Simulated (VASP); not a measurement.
A run of VASP 6.6.1:

The input INCAR:

```
SYSTEM = Mg2O
ALGO = Normal
EDIFF = 1E-6
ENCUT = 600
GGA = PE
GGA_COMPAT = .FALSE.
ISIF = 2
ISMEAR = 0
LASPH = .TRUE.
LCHARG = .TRUE.
LELF = .TRUE.
LREAL = .FALSE.
LVHAR = .TRUE.
LWAVE = .FALSE.
NBANDS = 19
NELM = 120
PREC = Accurate
SIGMA = 0.2
```

File KPOINTS:

```
k-points
0
G
  3 5 3
  0 0 0
```

File POSCAR:

```
Mg2O
1.0
    5.1294081252      0.0000000000      0.0339608942
    0.0000000000      3.1084874531      0.0000000000
   -0.1293902223      0.0000000000      5.3484098275
Mg O
4 2
Direct
    0.7579272415      0.5000000000      0.1709727637
    0.2420727585      0.5000000000      0.8290272363
    0.7418774607      0.0000000000      0.6710986850
    0.2581225393      0.0000000000      0.3289013150
    0.0000000000      0.0000000000      0.0000000000
    0.5000000000      0.5000000000      0.5000000000
```

Potentials or basis: VASP PAW PBE potentials, release 64 (Mg, O).

The run is started by

```bash
$ cat potpaw_PBE.64/Mg/POTCAR potpaw_PBE.64/O/POTCAR > POTCAR
$ mpirun -np 1 vasp_std > vasp.out
```

Hardware: 1 thread of Intel Xeon 8481C, with other jobs on the host.

Question: Estimate the wall time of this run.

Answer: It took 82 s on 1 thread of Intel Xeon 8481C (shared host), peak memory 0.23 GiB. Counts: scf iterations 13, k points 15.
